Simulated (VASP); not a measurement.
# N (P4_2/mnm) in VASP: relaxation of cell and atoms with PBEsol

Aim: the relaxation of cell and atoms of N with PBEsol.

All numbers are computed with VASP 6.6.1; they aren't measurements. Logs are shortened: lines on timing, memory, paths and dates and some standing lists are left out, and cuts for length are marked.

**1. The cell of the first run**

It takes space group P4_2/mnm (No. 136, tetragonal). The conventional cell has a = 4.391 Å, b = 4.391 Å, c = 5.714 Å, α = 90.00°, β = 90.00°, γ = 90.00°. Within 1.5 Å of N (site symmetry m2m) lie 1 N at 1.10 Å.

**2. Relaxation of cell and atoms, PBEsol**

File INCAR:

```
SYSTEM = N
ALGO = Normal
EDIFF = 1E-7
EDIFFG = -0.005
ENCUT = 1330
GGA = PS
GGA_COMPAT = .FALSE.
IBRION = 2
ISIF = 3
ISMEAR = 0
LASPH = .TRUE.
LCHARG = .FALSE.
LREAL = .FALSE.
LWAVE = .FALSE.
NELM = 120
NELMIN = 4
NSW = 100
PREC = Accurate
SIGMA = 0.02
```

File KPOINTS:

```
k-points
0
G
  6 6 4
  0 0 0
```

File POSCAR:

```
N
1.0
    4.3908586250      0.0000000000      0.0000000000
    0.0000000000      4.3908586250      0.0000000000
    0.0000000000      0.0000000000      5.7140695372
N
4
Direct
    0.9114484703      0.9114484703      0.0000000000
    0.5885515297      0.4114484703      0.5000000000
    0.0885515297      0.0885515297      0.0000000000
    0.4114484703      0.5885515297      0.5000000000
```

Potentials or basis: VASP PAW PBE potentials, release 64 (N_h).

Started as:

```console
$ cat potpaw_PBE.64/N_h/POTCAR > POTCAR
$ mpirun -np 1 vasp_std > vasp.out
```

OUTCAR:

```text
SYSTEM = N
   EDIFF = 1E-7
   EDIFFG = -0.005
   ENCUT = 1330
   GGA = PS
   IBRION = 2
   ISIF = 3
   ISMEAR = 0
   LASPH = .TRUE.
   LREAL = .FALSE.
   NELM = 120
   NELMIN = 4
   NSW = 100
   PREC = Accurate

 ion  position               nearest neighbor table
   1  0.911  0.911  0.000-   3 1.10
   2  0.589  0.411  0.500-   4 1.10
   3  0.089  0.089  0.000-   1 1.10
   4  0.411  0.589  0.500-   2 1.10

  LATTYP: Found a simple tetragonal cell.
 ALAT       =     4.3908586250
 C/A-ratio  =     1.3013558452

  Lattice vectors:

 A1 = (   4.3908586250,   0.0000000000,   0.0000000000)
 A2 = (   0.0000000000,   4.3908586250,   0.0000000000)
 A3 = (   0.0000000000,   0.0000000000,   5.7140695372)

Analysis of symmetry for initial positions (statically):
=====================================================================
 Subroutine PRICEL returns:
 Original cell was already a primitive cell.

 Routine SETGRP: Setting up the symmetry group for a
 simple tetragonal supercell.

 Subroutine GETGRP returns: Found 16 space group operations
 (whereof  8 operations were pure point group operations)
 out of a pool of 16 trial point group operations.

The static configuration has the point symmetry D_2h.
 The point group associated with its full space group is D_4h.

Analysis of symmetry for dynamics (positions and initial velocities):
=====================================================================
 Subroutine PRICEL returns:
 Original cell was already a primitive cell.

 Routine SETGRP: Setting up the symmetry group for a
 simple tetragonal supercell.

 Subroutine GETGRP returns: Found 16 space group operations
 (whereof  8 operations were pure point group operations)
 out of a pool of 16 trial point group operations.

The dynamic configuration has the point symmetry D_2h.
 The point group associated with its full space group is D_4h.

 Subroutine INISYM returns: Found 16 space group operations
 (whereof  8 operations are pure point group operations),
 and found     1 'primitive' translations

----------------------------------------------------------------------------------------

                                     Primitive cell

  volume of cell :     110.1652

  direct lattice vectors                    reciprocal lattice vectors
     4.390858625  0.000000000  0.000000000     0.227745889  0.000000000  0.000000000
     0.000000000  4.390858625  0.000000000     0.000000000  0.227745889  0.000000000
     0.000000000  0.000000000  5.714069537     0.000000000  0.000000000  0.175006621

  length of vectors
     4.390858625  4.390858625  5.714069537     0.227745889  0.227745889  0.175006621

  position of ions in fractional coordinates (direct lattice)
     0.911448470  0.911448470  0.000000000
     0.588551530  0.411448470  0.500000000
     0.088551530  0.088551530  0.000000000
     0.411448470  0.588551530  0.500000000

  ion indices of the primitive-cell ions
   primitive index   ion index
                 1           1
                 2           2
                 3           3
                 4           4

----------------------------------------------------------------------------------------

 KPOINTS: k-points

Automatic generation of k-mesh.
 Grid dimensions read from file:
 generate k-points for:    6    6    4

 Generating k-lattice:

  Cartesian coordinates                     Fractional coordinates (reciprocal lattice)
     0.037957648  0.000000000  0.000000000     0.166666667  0.000000000  0.000000000
     0.000000000  0.037957648  0.000000000     0.000000000  0.166666667  0.000000000
     0.000000000  0.000000000  0.043751655     0.000000000  0.000000000  0.250000000

  Length of vectors
     0.037957648  0.037957648  0.043751655

  Shift w.r.t. Gamma in fractional coordinates (k-lattice)
     0.000000000  0.000000000  0.000000000

 Subroutine IBZKPT returns following result:
 ===========================================

 Found     30 irreducible k-points:

 Following reciprocal coordinates:
            Coordinates               Weight
  0.000000  0.000000  0.000000      1.000000
  0.166667  0.000000  0.000000      4.000000
  0.333333  0.000000  0.000000      4.000000
  0.500000  0.000000  0.000000      2.000000
  0.166667  0.166667  0.000000      4.000000
  0.333333  0.166667  0.000000      8.000000
[... 16 lines left out ...]
  0.333333  0.000000  0.500000      4.000000
  0.500000  0.000000  0.500000      2.000000
 [... further k-points ...]
   k-points           NKPTS =     30   k-points in BZ     NKDIM =     30   number of bands    NBANDS=     14
   number of dos      NEDOS =    301   number of ions     NIONS =      4
   total plane-waves  NPLWV = 204120
   dimension x,y,z NGX =    54 NGY =   54 NGZ =   70
   dimension x,y,z NGXF=   108 NGYF=  108 NGZF=  140
   ions per type =               4
   NGX,Y,Z   is equivalent  to a cutoff of  20.45, 20.45, 20.37 a.u.
   NGXF,Y,Z  is equivalent  to a cutoff of  40.89, 40.89, 40.73 a.u.
 SYSTEM =  N
   PREC   = accura    normal or accurate (medium, high low for compatibility)
   ISTART =      0    job   : 0-new  1-cont  2-samecut
   ICHARG =      2    charge: 1-file 2-atom 10-const
   ISPIN  =      1    spin polarized calculation?
   LNONCOLLINEAR =      F non collinear calculations
   LSORBIT =      F    spin-orbit coupling
   LASPH  =      T    aspherical Exc in radial PAW
   ENCUT  = 1330.0 eV  97.75 Ry    9.89 a.u.  13.06 13.06 16.99*2*pi/ulx,y,z
   NELM   =    120;   NELMIN=  4; NELMDL= -5     # of ELM steps
   EDIFF  = 0.1E-06   stopping-criterion for ELM
   LREAL  =      F    real-space projection
   EDIFFG = -.5E-02   stopping-criterion for IOM
   NSW    =    100    number of steps for IOM
   IBRION =      2    ionic relax: 0-MD 1-quasi-New 2-CG
   NFREE  =      1    steps in history (QN), initial steepest desc. (CG)
   ISIF   =      3    stress and relaxation
   ISYM   =      2    0-nonsym 1-usesym 2-fastsym
   POTIM  = 0.5000    time-step for ionic-motion
   TEBEG  =    0.0;   TEEND  =   0.0 temperature during run
   PSTRESS=    0.0 pullay stress
   NELECT =      20.0000    total number of electrons
   NUPDOWN=      -1.0000    fix difference up-down
   EMIN   =  10.00;   EMAX   =-10.00  energy-range for DOS
   EFERMI =   0.00;   METHOD = LEGACY
   ISMEAR =     0;   SIGMA  =   0.02  broadening in eV -4-tet -1-fermi 0-gaus
   EFERMI_NEDOS =   21; number of points for ismear=-14 and -15
   IALGO  =     38    algorithm
   IMIX   =      4    mixing-type and parameters
     AMIX     =   0.40;   BMIX     =  1.00
     AMIX_MAG =   1.60;   BMIX_MAG =  1.00
  volume/ion in A,a.u.               =      27.54       185.86
  Fermi-wavevector in a.u.,A,eV,Ry     =   0.926979  1.751737 11.691358  0.859291
  Thomas-Fermi vector in A             =   2.053000
   LORBIT       =      0    0 simple, 1 ext, 2 COOP (PROOUT), +10 PAW based schemes
   GGA     = PS    functional components
   LHFCALC =     F    Hartree Fock is set to
   AEXX    =    0.0000 exact exchange contribution
   IVDW    =     0    specifies the selected vdW correction
   LEPSILON=     F    determine dielectric tensor
   LRPA    =     F    only Hartree local field effects (RPA)
 conjugate gradient relaxation of ions
 non-spin polarized calculation
 Gauss-broadening in eV      SIGMA  =   0.02
  energy-cutoff  :     1330.00
  volume of cell :      110.17
 maximum number of plane-waves:     12240
 NGX is ok and might be reduce to    54

--------------------------------------- Ionic step        1  -------------------------------------------

 number of electron      20.0000000 magnetization

 Free energy of the ion-electron system (eV)
  ---------------------------------------------------
  ext. energy  EPLUGINS =         0.00000000
  ---------------------------------------------------
  free energy    TOTEN  =       -34.50663731 eV

  energy without entropy =      -34.50663731  energy(sigma->0) =      -34.50663731

------------------------ aborting loop because EDIFF is reached ----------------------------------------

  FORCE on cell =-STRESS in cart. coord.  units (eV):
  Direction    XX          YY          ZZ          XY          YZ          ZX
  --------------------------------------------------------------------------------------
  -------------------------------------------------------------------------------------
  Total        0.1659642      0.1659642     -0.0471062      0.0000000      0.0000000      0.0000000
  in kB        2.4136851      2.4136851     -0.6850845      0.0000000      0.0000000      0.0000000
  external PRESSURE =       1.3807619 kB  Pullay stress =       0.0000000 kB
[... 95 lines left out ...]
  FREE ENERGIE OF THE ION-ELECTRON SYSTEM (eV)
  ---------------------------------------------------
  free  energy   TOTEN  =       -34.5068808406 eV

  energy  without entropy=      -34.5068808406  energy(sigma->0) =      -34.50688084

[... ionic steps 4 to 13 ...]

--------------------------------------- Ionic step       14  -------------------------------------------

 number of electron      20.0000000 magnetization

------------------------ aborting loop because EDIFF is reached ----------------------------------------
[... 71 lines left out ...]
--------------------------------------- Ionic step       16  -------------------------------------------

 number of electron      20.0000000 magnetization

 Free energy of the ion-electron system (eV)
  ---------------------------------------------------
  ext. energy  EPLUGINS =         0.00000000
  ---------------------------------------------------
  free energy    TOTEN  =       -34.50864642 eV

  energy without entropy =      -34.50864642  energy(sigma->0) =      -34.50864642

 E-fermi :  -6.5916     XC(G=0):  -5.9530

 val. band max:       -6.6795096279   @ k =   0.5000   0.5000   0.5000
 cond. band min:       0.5290303126   @ k =   0.0000   0.0000   0.0000
 fundamental gap:      7.2085399405
 Fermi energy:        -6.5916487058

 k-point     1 :       0.0000    0.0000    0.0000
  band No.  band energies     occupation
      1     -24.8391      2.00000
      2     -24.8005      2.00000
      3      -9.9821      2.00000
      4      -9.9821      2.00000
      5      -8.5347      2.00000
      6      -8.1431      2.00000
      7      -8.1431      2.00000
      8      -8.0669      2.00000
      9      -7.4175      2.00000
     10      -6.7986      2.00000
     11       0.5290      0.00000
     12       1.2659      0.00000
     13       1.5424      0.00000
     14       1.5424      0.00000
[... 377 lines left out ...]
      1     -24.8127      2.00000
      2     -24.8127      2.00000
      3     -10.1488      2.00000
      4     -10.1488      2.00000
      5      -8.3928      2.00000
      6      -8.3928      2.00000
      7      -8.1342      2.00000
      8      -8.1342      2.00000
      9      -6.8816      2.00000
     10      -6.8816      2.00000
     11       1.0628      0.00000
     12       1.0628      0.00000
     13       1.6215      0.00000
     14       1.6215      0.00000

 [... further k-points ...]

------------------------ aborting loop because EDIFF is reached ----------------------------------------

  FORCE on cell =-STRESS in cart. coord.  units (eV):
  Direction    XX          YY          ZZ          XY          YZ          ZX
  --------------------------------------------------------------------------------------
  -------------------------------------------------------------------------------------
  Total       -0.0003541     -0.0003541      0.0017177      0.0000000      0.0000000      0.0000000
  in kB       -0.0055492     -0.0055492      0.0269146      0.0000000      0.0000000      0.0000000
  external PRESSURE =       0.0052721 kB  Pullay stress =       0.0000000 kB
[... 19 lines left out ...]
  FREE ENERGIE OF THE ION-ELECTRON SYSTEM (eV)
  ---------------------------------------------------
  free  energy   TOTEN  =       -34.5086464160 eV

  energy  without entropy=      -34.5086464160  energy(sigma->0) =      -34.50864642

 reached required accuracy - stopping structural energy minimisation
```

It took 14 min on 1 thread of AMD EPYC 9R45 (Zen 5), shared host; peak memory 0.56 GiB.

What came out:

| Item | Value |
| --- | --- |
| Free energy | -34.5086 eV |
| Relaxed volume | 25.56 Å³/atom |
| Relaxed cell | a = 4.290 Å, b = 4.290 Å, c = 5.557 Å, α = 90.00°, β = 90.00°, γ = 90.00° |
| Space group after relaxing (to 0.1 Å) | P4_2/mnm (No. 136) |
| Energy gained by relaxing | 0.5 meV/atom |
| Ionic steps | 16 |
| Pressure after relaxing | 0.0 GPa |
| Band gap on the k mesh | 7.21 eV (least direct gap 7.33 eV) |

Step by step:
```tsv
step	energy change (eV)	largest force (eV/Å)	pressure (GPa)	volume (Å³)
1	0.0000	0.1922	0.14	110.17
2	0.0520	2.6161	-2.89	110.54
3	-0.0002	0.0012	-0.07	110.19
4	-0.0002	0.0037	-0.06	110.19
5	-0.0003	0.0038	-0.06	110.05
6	-0.0005	0.0053	-0.06	109.65
7	-0.0008	0.0088	-0.05	108.85
8	-0.0013	0.0192	-0.03	107.26
9	-0.0019	0.0522	0.04	104.12
10	-0.0010	0.1740	0.27	98.02
11	-0.0019	0.1138	0.13	102.65
12	-0.0019	0.1044	0.11	102.61
13	-0.0020	0.0748	0.08	102.51
14	-0.0020	0.0171	0.02	102.31
15	-0.0020	0.0054	0.01	102.27
16	-0.0020	0.0004	0.00	102.25
```

Final structure:
```
N
1.0
     4.28972    0.00000    0.00000
     0.00000    4.28972    0.00000
     0.00000    0.00000    5.55659
N
4
Direct
  0.90926 0.90926 0.00000
  0.59074 0.40926 0.50000
  0.09074 0.09074 0.00000
  0.40926 0.59074 0.50000
```

Caveat: this functional lacks dispersion, which holds the molecules together, so the pressure and a relaxed volume are unreliable; the PAW data sets were made with another functional, which shifts forces and pressure a little. A k mesh can miss the band edges.
